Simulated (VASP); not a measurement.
# Si2MoN4 in VASP: further runs, part 2 of 2

VASP 6.6.1. Earlier steps stand in the parts before.

### Step 3. Single point, PBE (uniaxial x strain -1.0%)

Input file INCAR:

```
PREC = Accurate ; ENCUT = 520
EDIFF = 1E-6 ; ISMEAR = -1
SIGMA = 0.02 ; LREAL = False
LASPH = True ; NELM = 120
ALGO = Normal ; ISIF = 2
LWAVE = False ; LCHARG = True
LDIPOL = True ; IDIPOL = 3
DIPOL = 0.5 0.5 0.345 ; GGA = PE
LELF = True ; LVHAR = True
LVACPOTAV = True ; NBANDS = 30
GGA_COMPAT = False ; NELMDL = -8
```

Input file KPOINTS:

```
Automatic mesh
0
Gamma
  12 12 1
```

Input file POSCAR:

```
Si2MoN4
1.0
    2.8641075985      0.0000000000      0.0000000000
   -1.4320537992      2.5054443833      0.0000000000
    0.0000000000      0.0000000000     37.6741022888
Mo N Si
1 4 2
Direct
    0.0014156286      0.0028312571      0.3450646256
    0.3343446544      0.6686893087      0.3782146330
    0.3343446544      0.6686893087      0.3119146181
    0.6652937246      0.3305874493      0.4375588593
    0.6652937246      0.3305874493      0.2525703918
    0.3329871401      0.6659742801      0.4242588904
    0.3329871401      0.6659742801      0.2658703607
```

Potentials or basis: VASP PAW PBE potentials, release 64 (Mo_sv, N, Si).

On the command line:

```
cat potpaw_PBE.64/Mo_sv/POTCAR potpaw_PBE.64/N/POTCAR potpaw_PBE.64/Si/POTCAR > POTCAR
mpirun -np 1 vasp_std > vasp.out
```

It took 20 min on 1 thread of Oxide Virtual Turin-like, shared host; peak memory 0.61 GiB.

Results (log left out):

| Quantity | Value |
| --- | --- |
| Free energy | -61.6802 eV |
| Largest force | 0.325 eV/Å |
| Band gap on the k mesh | 1.93 eV (least direct gap 2.18 eV) |

Forces on the atoms (eV/Å):
```
Mo   0.000  0.010  0.000
N    0.000 -0.003 -0.099
N    0.000 -0.003  0.099
N    0.000 -0.009  0.325
N    0.000 -0.009 -0.325
Si   0.000  0.007 -0.001
Si   0.000  0.007  0.001
```

Levels at points of the mesh, in eV from the valence-band top:
| k point | band 19 | band 20 | band 21 | band 22 | band 23 | band 24 |
| --- | --- | --- | --- | --- | --- | --- |
| (0.00, 0.00, 0.00) | -2.46 | -2.35 | 0.00 | 2.82 | 2.92 | 3.23 |
| (0.50, 0.00, 0.00) | -1.92 | -1.90 | -0.97 | 2.45 | 2.93 | 3.30 |
| (0.00, 0.50, 0.00) | -1.93 | -1.83 | -1.02 | 2.55 | 3.03 | 3.29 |

Caveat: the cell differs from its parent crystal (uniaxial x strain -1.0%).

### Step 4. Single point, PBE (uniaxial x strain +1.0%)

Input file INCAR:

```
SYSTEM = Si2MoN4
PREC = Accurate ; ENCUT = 520
EDIFF = 1E-6 ; ISMEAR = -1
SIGMA = 0.02 ; LREAL = .FALSE.
LASPH = .TRUE. ; NELM = 120
ALGO = Normal ; ISIF = 2
LWAVE = .FALSE. ; LCHARG = .FALSE.
LDIPOL = .TRUE. ; IDIPOL = 3
DIPOL = 0.5 0.5 0.345 ; GGA = PE
NBANDS = 30 ; GGA_COMPAT = .FALSE.
NELMDL = -8
```

Input file KPOINTS:

```
Automatic mesh
0
G
  12 12 1
  0 0 0
```

Input file POSCAR:

```
Si2MoN4
1.0
    2.9219683581      0.0000000000      0.0000000000
   -1.4609841790      2.5054443833      0.0000000000
    0.0000000000      0.0000000000     37.6741022888
Mo N Si
1 4 2
Direct
   -0.0014130966     -0.0028261932      0.3450646256
    0.3323183439      0.6646366877      0.3780031400
    0.3323183439      0.6646366877      0.3121261111
    0.6680158460      0.3360316921      0.4370875762
    0.6680158460      0.3360316921      0.2530416749
    0.3337056917      0.6674113835      0.4240908667
    0.3337056917      0.6674113835      0.2660383844
```

Potentials or basis: VASP PAW PBE potentials, release 64 (Mo_sv, N, Si).

On the command line:

```
cat potpaw_PBE.64/Mo_sv/POTCAR potpaw_PBE.64/N/POTCAR potpaw_PBE.64/Si/POTCAR > POTCAR
mpirun -np 1 vasp_std > vasp.out
```

OUTCAR:

```text
SYSTEM = Si2MoN4
   PREC = Accurate
   ENCUT = 520
   EDIFF = 1E-6
   ISMEAR = -1
   LREAL = .FALSE.
   LASPH = .TRUE.
   NELM = 120
   ISIF = 2
   GGA = PE
   NELMDL = -8

 ion  position               nearest neighbor table
   1  0.999  0.997  0.345-   2 2.08   3 2.08   2 2.09   2 2.09   3 2.09   3 2.09
   2  0.332  0.665  0.378-   6 1.74   1 2.08   1 2.09   1 2.09
   3  0.332  0.665  0.312-   7 1.74   1 2.08   1 2.09   1 2.09
   4  0.668  0.336  0.437-   6 1.75   6 1.75   6 1.75
   5  0.668  0.336  0.253-   7 1.75   7 1.75   7 1.75
   6  0.334  0.667  0.424-   2 1.74   4 1.75   4 1.75   4 1.75
   7  0.334  0.667  0.266-   3 1.74   5 1.75   5 1.75   5 1.75
[... 1012 lines left out ...]
  Total       -0.1465859      1.5825032      1.8900633      0.0000000      0.0000000      0.0000000
  in kB       -0.8515291      9.1928884     10.9795297      0.0000000      0.0000000      0.0000000
  external PRESSURE =       6.4402963 kB  Pullay stress =       0.0000000 kB

 VOLUME and BASIS-vectors are now :
 -----------------------------------------------------------------------------
  energy-cutoff  :      520.00
  volume of cell :      275.81
      direct lattice vectors                 reciprocal lattice vectors
     2.921968358  0.000000000  0.000000000     0.342235054  0.199565396  0.000000000
    -1.460984179  2.505444383  0.000000000     0.000000000  0.399130792  0.000000000
     0.000000000  0.000000000 37.674102289     0.000000000  0.000000000  0.026543433

 POSITION                                       TOTAL-FORCE (eV/Angst)
 -----------------------------------------------------------------------------------
      1.46098      2.49836     13.00000        -0.000000     -0.008892      0.000000
      0.00000      1.66521     14.24093         0.000000      0.002902     -0.113530
      0.00000      1.66521     11.75907         0.000000      0.002902      0.113530
      1.46098      0.84191     16.46688         0.000000      0.008504      0.302581
      1.46098      0.84191      9.53312         0.000000      0.008504     -0.302581
     -0.00000      1.67216     15.97724        -0.000000     -0.006960      0.023652
     -0.00000      1.67216     10.02276        -0.000000     -0.006960     -0.023652
 -----------------------------------------------------------------------------------
    total drift:                                0.000000     -0.000191      0.000200

  FREE ENERGIE OF THE ION-ELECTRON SYSTEM (eV)
  ---------------------------------------------------
  free  energy   TOTEN  =       -61.7186278240 eV

  energy  without entropy=      -61.7186278239  energy(sigma->0) =      -61.71862782

 vacuum level on the upper side and lower side of the slab         3.635         3.635
```

Wall time 18 min (1 thread of Oxide Virtual Turin-like, shared host); peak memory 0.6 GiB.

Results:

```yaml
Free_energy: -61.7186 eV
Largest_force: 0.303 eV/Å
Band_gap_on_the_k_mesh: 1.69 eV (least direct gap 2.04 eV)
```

Forces in eV/Å, atoms in the order of the input:
```
Mo   0.000 -0.009  0.000
N    0.000  0.003 -0.114
N    0.000  0.003  0.114
N    0.000  0.009  0.303
N    0.000  0.009 -0.303
Si   0.000 -0.007  0.024
Si   0.000 -0.007 -0.024
```

Caveat: the cell differs from its parent crystal (uniaxial x strain +1.0%).

### Step 5. Overview

| cell | gap on the mesh (eV) | largest force (eV/Å) |
| --- | --- | --- |
| a = 2.835, b = 2.879, c = 37.674 Å, angles 90.0, 90.0, 119.5°, 7 atoms, uniaxial x strain -2.0% | 2.05 | 0.34 |
| a = 2.864, b = 2.886, c = 37.674 Å, angles 90.0, 90.0, 119.8°, 7 atoms, uniaxial x strain -1.0% | 1.93 | 0.33 |
| a = 2.922, b = 2.900, c = 37.674 Å, angles 90.0, 90.0, 120.2°, 7 atoms, uniaxial x strain +1.0% | 1.69 | 0.30 |

Alike in all rows: task single point; level PBE; potentials or basis VASP PAW PBE potentials, release 64 (Mo_sv, N, Si); no spin polarisation; k mesh 12 × 12 × 1; cutoff (eV) 520; smearing fermi-dirac 0.02 eV.

Total energies depend on the potentials used, so only differences within one code and one set of settings carry meaning.
